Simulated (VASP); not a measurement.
# Cs: single point with r2SCAN

Crystal: Cs.

```
Cs
1.0
    -3.16499    3.16499    3.09723
     3.16499   -3.16499    3.09723
     3.16499    3.16499   -3.09723
Cs
1
Direct
  0.00000 0.00000 0.00000
```

| Property | Result |
| --- | --- |
| Program | VASP 6.6.1 |
| Task | single point |
| Functional | r2SCAN |
| Potentials or basis | VASP PAW PBE potentials, release 64 (Cs_sv) |
| Cutoff | 520 eV |
| k mesh | 11 × 11 × 11 |
| Occupations | fermi-dirac, width 0.1 eV |
| Spin | no spin polarisation |
| Dipole correction | no |
| Further INCAR settings | ALGO = Normal; EDIFF = 1e-06; NBANDS = 10 |

The pressure is 0.0 GPa and the band gap on the k mesh is zero (an odd number of electrons rules out a gap without spin polarisation).

Levels at points of the mesh, in eV from the Fermi level:
```
           k point  band 2  band 3  band 4  band 5  band 6  band 7  band 8  band 9
(0.00, 0.00, 0.00)  -11.22  -11.22  -11.22   -1.71    2.71    2.80    2.80    3.53
```

It took 12 min on 1 thread of Oxide Virtual Turin-like Processor (shared host), peak memory 0.32 GiB.

Caveat: the PAW data sets were made with another functional, which shifts forces and pressure a little; spin-orbit coupling is left out, which moves the levels of the heavy elements.
